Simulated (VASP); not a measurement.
A run of VASP 6.6.1:

INCAR

```
ALGO     = Normal         # electronic algorithm
DIPOL    = 0.5 0.5 0.313
EDIFF    = 1E-7           # SCF threshold, eV
ENCUT    = 520            # plane-wave cutoff, eV
GGA      = PE             # functional
IDIPOL   = 3            
ISIF     = 2              # what is computed and relaxed
ISMEAR   = 0              # smearing method
IVDW     = 12             # dispersion correction
LASPH    = True           # aspherical terms in the spheres
LCHARG   = True           # write CHGCAR
LDIPOL   = True         
LELF     = True           # ELF
LREAL    = False          # projectors in reciprocal space
LVACPOTAV= True         
LVHAR    = True         
LWAVE    = False          # write WAVECAR
NBANDS   = 37             # bands
NELM     = 60             # most SCF steps
PREC     = Accurate       # precision mode
SIGMA    = 0.05           # smearing width, eV
```

File KPOINTS:

```
k-points
0
Gamma
  8 7 1
```

Contents of POSCAR:

```
C11O
1.0
    3.6473242347      0.0000000000      0.0000000000
   -1.6658829406      3.9310150970      0.0000000000
    0.0000000000      0.0000000000     23.5809581735
C O
11 1
Direct
    0.5001799340      0.3333933113      0.1696283913
    0.4998200660      0.6666066887      0.1696283913
    0.5001799340      0.8333933113      0.2218942371
    0.4998200660      0.1666066887      0.2218942371
    0.5000212339      0.3353169667      0.2741412245
    0.4999787661      0.6646830333      0.2741412245
    0.5001286265      0.8366480408      0.3266192407
    0.4998713735      0.1633519592      0.3266192407
    0.4997623712      0.3544335279      0.3744953071
    0.5002376288      0.6455664721      0.3744953071
    0.9997623712      0.6044335279      0.5377626337
    0.9997623712      0.6044335279      0.4889944712
```

Potentials or basis: VASP PAW PBE potentials, release 64 (C, O).

Run with:

```bash
$ cat potpaw_PBE.64/C/POTCAR potpaw_PBE.64/O/POTCAR > POTCAR
$ mpirun -np 1 vasp_std > vasp.out
```

Hardware: 1 thread of Intel(R) Xeon(R) 6975P-C (Granite Rapids) (shared host).

Q: Estimate the wall time of this run.

A: Wall time 6.6 min on 1 thread of Intel(R) Xeon(R) 6975P-C (Granite Rapids), on a shared host, peak memory 0.56 GiB. Counts: scf iterations 26, k points 29.
